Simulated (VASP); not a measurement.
A run of VASP 6.6.1:

File INCAR:

```
PREC     = Accurate       # precision mode
ENCUT    = 520            # plane-wave cutoff, eV
EDIFF    = 1E-6           # SCF threshold, eV
ISMEAR   = 0              # smearing method
SIGMA    = 0.02           # smearing width, eV
LREAL    = F              # projectors in reciprocal space
LASPH    = T              # aspherical terms in the spheres
NELM     = 80             # most SCF steps
ALGO     = Normal         # electronic algorithm
ISIF     = 2              # what is computed and relaxed
LWAVE    = F              # write WAVECAR
LCHARG   = F              # write CHGCAR
GGA      = PE             # functional
NBANDS   = 64             # bands
```

KPOINTS

```
Automatic mesh
0
Gamma
  6 6 6
```

POSCAR

```
SnO2
1.0
   -3.2648152465      3.5000934172      3.5000934172
    3.2648152465     -3.5000934172      3.5000934172
    3.2648152465      3.5000934172     -3.5000934172
Sn O
4 8
Direct
    1.0000000000      0.2500000000      0.7500000000
    0.0000000000      0.7500000000      0.2500000000
    0.5000000000      0.5000000000      0.5000000000
    0.5000000000      0.0000000000      0.0000000000
    0.1916699449      0.1916699449      0.5000000000
    0.6916699449      0.7500000000      0.9416699449
    0.1916699449      0.6916699449      1.0000000000
    0.3083300551      0.7500000000      0.5583300551
    0.6916699449      0.2500000000      0.4416699449
    0.3083300551      0.2500000000      0.0583300551
    0.8083300551      0.3083300551      0.0000000000
    0.8083300551      0.8083300551      0.5000000000
```

Potentials or basis: VASP PAW PBE potentials, release 64 (Sn_d, O).

Command:

```bash
$ cat potpaw_PBE.64/Sn_d/POTCAR potpaw_PBE.64/O/POTCAR > POTCAR
$ mpirun -np 1 vasp_std > vasp.out
```

Hardware: 1 thread of Intel(R) Xeon(R) Platinum 8124M CPU @ 3.00GHz (Skylake/Cascade Lake) (shared host).

Problem. Estimate the wall time of this run.

Solution. It took 5.4 min on 1 thread of Intel(R) Xeon(R) Platinum 8124M CPU @ 3.00GHz (Skylake/Cascade Lake), on a shared host, peak memory 0.44 GiB. Counts: scf iterations 14, k points 30.
